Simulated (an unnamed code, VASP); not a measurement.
# Cl in VASP and in the unnamed code

INCAR

```
ALGO = Normal ; DIPOL = 0.5 0.5 0.676
EDIFF = 1E-6 ; ENCUT = 400
GGA = PE ; GGA_COMPAT = False
IDIPOL = 3 ; ISIF = 2
ISMEAR = 0 ; IVDW = 12
LASPH = True ; LCHARG = False
LDIPOL = True ; LREAL = False
LWAVE = False ; NBANDS = 14
NELM = 120 ; NELMDL = -8
PREC = Accurate ; SIGMA = 0.05
```

KPOINTS

```
k-points
0
Gamma
  2 3 1
```

The input POSCAR:

```
Cl
1.0
    7.1741418978      0.0000000000      0.0000000000
    0.0000000000      5.0728843851      0.0000000000
    0.0000000000      0.0000000000     23.3806064233
Cl
2
Direct
    0.4974481720     -0.0000007483      0.6758241041
    0.0025433078     -0.0000130333      0.6758252862
```

Input for the unnamed code:

```yaml
crystal:
  lattice:
    - [7.1741418978, 0.0, 0.0]
    - [0.0, 5.0728843851, 0.0]
    - [0.0, 0.0, 23.3806064233]
  atoms:
    - { symbol: Cl, position: [0.497448172, -7.483e-07, 0.6758241041] }
    - { symbol: Cl, position: [0.0025433078, -1.30333e-05, 0.6758252862] }
basis:
  ecutwfc: 420
kpoints:
  mp_grid: { grid: [2, 3, 1] }
hamiltonian:
  xc: pbe
  dispersion: d3bj
scf:
  occupations: { method: gaussian, width: 0.05 }
output:
  forces: true
  eigenvalues: true
  write_density: true
  volumetric_format: npy
efield:
  axis: 3
  dipole_correction: true
  ramp_width: 0.04
```

Alike in both runs: task single point; functional PBE; dispersion D3(BJ); k mesh 2 × 3 × 1; occupations gaussian, width 0.05 eV; no spin polarisation.

```csv
,VASP,unnamed code
version,VASP 6.6.1,unnamed code
potentials or method,"VASP PAW PBE potentials, release 64 (Cl)","scalar-relativistic, plane waves, PAW"
plane-wave cutoff (eV),400,420
valence electrons in the cell,14,14
```

```csv
,VASP,unnamed code,unnamed code less VASP
gap on the k mesh at the Fermi level (eV),none,none,-
rms of the force components (eV/Å),0.031,0.031,+0.0002
```

Atom by atom the forces differ by 0.000 eV/Å (rms over components). A gap of «none» marks a metal or a gap that the smearing closes. The unnamed code's warnings: structure snapped to symmetry.

The k mesh is coarse, so the values compare programs but aren't converged.

How long it took:

|  | VASP | unnamed code |
| --- | --- | --- |
| wall time | not given | 2.3 s |
| run on | 1 core | 4 threads |
| processor | Intel Xeon 8259CL | AMD EPYC 7R43 (Zen 3) |
| launch command | `mpirun -np 1 vasp_std > vasp.out` | `dft run input.yaml --threads 4 --pin off --max-ram 10240MiB --backend cpu --events-out ev --progress --plain --runs-dir out` |

Each time is that of a single run on a shared host, so it is rough. A run may also have computed things that aren't shown. The unnamed code was a development build. These times show the scale of the cost.
